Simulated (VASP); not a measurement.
Set up this calculation in VASP 6.6.1, as the native input.

| Item | Value |
| --- | --- |
| Task | relaxation of cell and atoms |
| Functional | PBE |
| Potentials or basis | VASP PAW PBE potentials, release 64 (Sn_d, H, Br) |
| Cutoff | 500 eV |
| k mesh | 3 × 3 × 2 |
| Occupations | gaussian, width 0.15 eV |
| Spin | no spin polarisation |
| Dipole correction | no |
| Further INCAR settings | ALGO = Normal; EDIFF = 1e-07; IBRION = 2; EDIFFG = -0.08; NSW = 36; ISIF = 3 |

The structure of Sn2H3Br lies in POSCAR:

```
Sn2H3Br
1.0
    4.2000000000      0.0000000000      0.0000000000
    0.0000000000      4.2000000000      0.0000000000
    0.0000000000      0.0000000000      6.1000000000
Sn H Br
2 3 1
Direct
    0.0000000000      0.5000000000      0.2500000000
    0.5000000000      0.0000000000      0.7500000000
    0.5000000000      0.5000000000      0.5000000000
    0.0000000000      0.0000000000      0.5000000000
    0.0000000000      0.0000000000      0.0000000000
    0.5000000000      0.5000000000      0.0000000000
```

The input as run:

INCAR

```
PREC     = Accurate       # precision mode
ENCUT    = 500            # plane-wave cutoff, eV
EDIFF    = 1E-7           # SCF threshold, eV
ISMEAR   = 0              # smearing method
SIGMA    = 0.15           # smearing width, eV
LREAL    = False          # projectors in reciprocal space
LASPH    = True           # aspherical terms in the spheres
NELM     = 120            # most SCF steps
ALGO     = Normal         # electronic algorithm
ISIF     = 3              # what is computed and relaxed
LWAVE    = False          # write WAVECAR
LCHARG   = False          # write CHGCAR
GGA      = PE             # functional
IBRION   = 2              # ionic algorithm
NSW      = 36             # ionic steps
EDIFFG   = -0.08          # ionic threshold
GGA_COMPAT= False        
NELMIN   = 4
```

KPOINTS

```
regular mesh
0
Gamma
  3 3 2
```

Potentials or basis: VASP PAW PBE potentials, release 64 (Sn_d, H, Br).

The run is started by

```bash
$ cat potpaw_PBE.64/Sn_d/POTCAR potpaw_PBE.64/H/POTCAR potpaw_PBE.64/Br/POTCAR > POTCAR
$ mpirun -np 1 vasp_std > vasp.out
```

Results of the run:

```yaml
Relaxed_volume: 19.25 Å³/atom
Relaxed_cell: a = 4.293 Å, b = 4.293 Å, c = 6.267 Å, α = 90.00°, β = 90.00°, γ = 90.00°
Space_group_after_relaxing_to_0.1_Å: P-4m2 (No. 115)
Energy_gained_by_relaxing: 193.8 meV/atom
Ionic_steps: 6
Pressure_after_relaxing: 0.2 GPa
Largest_force_after_relaxing: 0.075 eV/Å
Band_gap_on_the_k_mesh: zero (bands 19 and 20 overlap by 1.13 eV)
```

Caveat: the k points lie up to 0.50 Å⁻¹ apart in the final cell, too coarse for converged energies and pressures of a metal; spin-orbit coupling is left out, which moves the levels of the heavy elements; the relaxation stopped at a loose force limit of 0.08 eV/Å, so its end isn't a converged minimum.

Wall time 2.2 min on 1 thread of Intel Xeon 8481C, with other jobs on the host, peak memory 0.22 GiB.
